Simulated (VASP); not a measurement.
Here is a VASP 6.6.1 calculation.

The input INCAR:

```
SYSTEM = BeTe6
  PREC = Accurate
  ENCUT = 600
  EDIFF = 1E-6
  ISMEAR = 0
  SIGMA = 0.2
  LREAL = .False.
  LASPH = .True.
  NELM = 120
  ALGO = Normal
  ISIF = 2
  LWAVE = .False.
  LCHARG = .True.
  GGA = PE
  LELF = .True.
  LVHAR = .True.
  NBANDS = 28
  GGA_COMPAT = .False.
```

File KPOINTS:

```
Automatic mesh
0
Gamma
  3 3 3
  0 0 0
```

The input POSCAR:

```
BeTe6
1.0
   -3.9286212310      3.9286212310      3.9286212310
    3.9286212310     -3.9286212310      3.9286212310
    3.9286212310      3.9286212310     -3.9286212310
Be Te
1 6
Direct
    0.0000000000      0.0000000000      0.0000000000
    0.0000000000      0.3172964159      0.3172964159
    0.0000000000      0.6827035841      0.6827035841
    0.3172964159      0.0000000000      0.3172964159
    0.6827035841      0.0000000000      0.6827035841
    0.3172964159      0.3172964159      0.0000000000
    0.6827035841      0.6827035841      0.0000000000
```

Potentials or basis: VASP PAW PBE potentials, release 64 (Be, Te).

Command:

```bash
$ cat potpaw_PBE.64/Be/POTCAR potpaw_PBE.64/Te/POTCAR > POTCAR
$ mpirun -np 1 vasp_std > vasp.out
```

Task: Predict the band gap on the k mesh.

Result: Zero (bands 19 and 20 overlap by 0.88 eV).

Task: Estimate the pressure.

Result: 0.0 GPa.

Forces in eV/Å, atoms in the order of the input:
```
Be   0.000  0.000  0.000
Te   0.027  0.000  0.000
Te  -0.027  0.000  0.000
Te   0.000  0.027  0.000
Te   0.000 -0.027  0.000
Te   0.000  0.000  0.027
Te   0.000  0.000 -0.027
```

Caveat: the k points lie up to 0.38 Å⁻¹ apart, too coarse for converged energies and pressures of a metal; spin-orbit coupling is left out, which moves the levels of the heavy elements.

The PBE single point behind this (7 atoms in its input) took 64 s on one MPI rank of Intel Xeon 8481C. The host was shared, so the time is rough.
